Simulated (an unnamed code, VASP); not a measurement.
Two plane-wave programs on KAgF2

```xyz
4
Lattice="1.8256 1.0540 5.7318 -1.8256 1.0540 5.7318 0.0000 -2.1080 5.7318" Properties=species:S:1:pos:R:3 pbc="T T T"
K     1.8256    1.0540    5.7318
Ag    0.0000    0.0000    8.5976
F     0.0000    0.0000    4.1926
F     0.0000    0.0000   13.0027
```

Alike in both runs: task single point; functional r2SCAN; k mesh 8 × 8 × 8; no spin polarisation.

```csv
,VASP,unnamed code
version,VASP 6.6.1,unnamed code
potentials or method,"VASP PAW PBE potentials, release 64 (K_sv, Ag, F)","plane waves, PAW"
plane-wave cutoff (eV),660,500
occupations,"gaussian, width 0.01 eV",fixed
valence electrons in the cell,34,42
```

|  | VASP | unnamed code | unnamed code less VASP |
| --- | --- | --- | --- |
| gap on the k mesh at the Fermi level (eV) | 2.17 | 2.24 | +0.066 |
| pressure (GPa) | 0.0 | 0.0 | +0.08 |

VASP's potentials were made for PBE, not for r2SCAN. VASP's potentials hold 34 valence electrons a cell and the unnamed code's 42, so a difference there can come from the potentials and not from the codes.

Run times:

|  | VASP | unnamed code |
| --- | --- | --- |
| wall time | not given | 8.1 s |
| run on | 1 core | 2 threads |
| processor | AMD EPYC 7571 | Arm Neoverse V2 |
| launch command | `mpirun -np 1 vasp_std > vasp.out` | `dft run input.yaml --threads 2 --pin off --max-ram 2764MiB --backend cpu --events-out ev --progress --plain --runs-dir out` |

Each run was timed once on a host shared with other jobs, which can slow it. A time includes anything else that the run computed. The unnamed code was a development build. These times show the scale of the cost.
